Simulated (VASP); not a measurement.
WS2, 3 atoms in the cell. The cell holds a sheet with vacuum, 3 atoms: a = 3.131 Å, b = 3.131 Å, c = 30.080 Å, α = 90.00°, β = 90.00°, γ = 120.00°. 

- Program: VASP 6.6.1
- Task: single point
- Functional: PBEsol
- Dispersion: D4
- Potentials or basis: VASP PAW PBE potentials, release 64 (S, W_sv)
- Cutoff: 400 eV
- k mesh: 12 × 12 × 1
- Occupations: gaussian, width 0.03 eV
- Spin: no spin polarisation
- Dipole correction: yes
- Further INCAR settings: ALGO = Normal; EDIFF = 1e-06; NBANDS = 20; NELMDL = -8

Potentials or basis: VASP PAW PBE potentials, release 64 (S, W_sv).

Command:

```console
$ cat potpaw_PBE.64/S/POTCAR potpaw_PBE.64/W_sv/POTCAR > POTCAR
$ mpirun -np 1 vasp_std > vasp.out
```

Hardware: 1 thread of Intel(R) Xeon(R) Processor (Emerald Rapids) (shared host).

**Question.** Estimate the wall time of this run.

**Answer.** It took 110 s on 1 thread of Intel(R) Xeon(R) Processor (Emerald Rapids), with other jobs on the host, peak memory 0.27 GiB. Counts: scf iterations 27, k points 19.
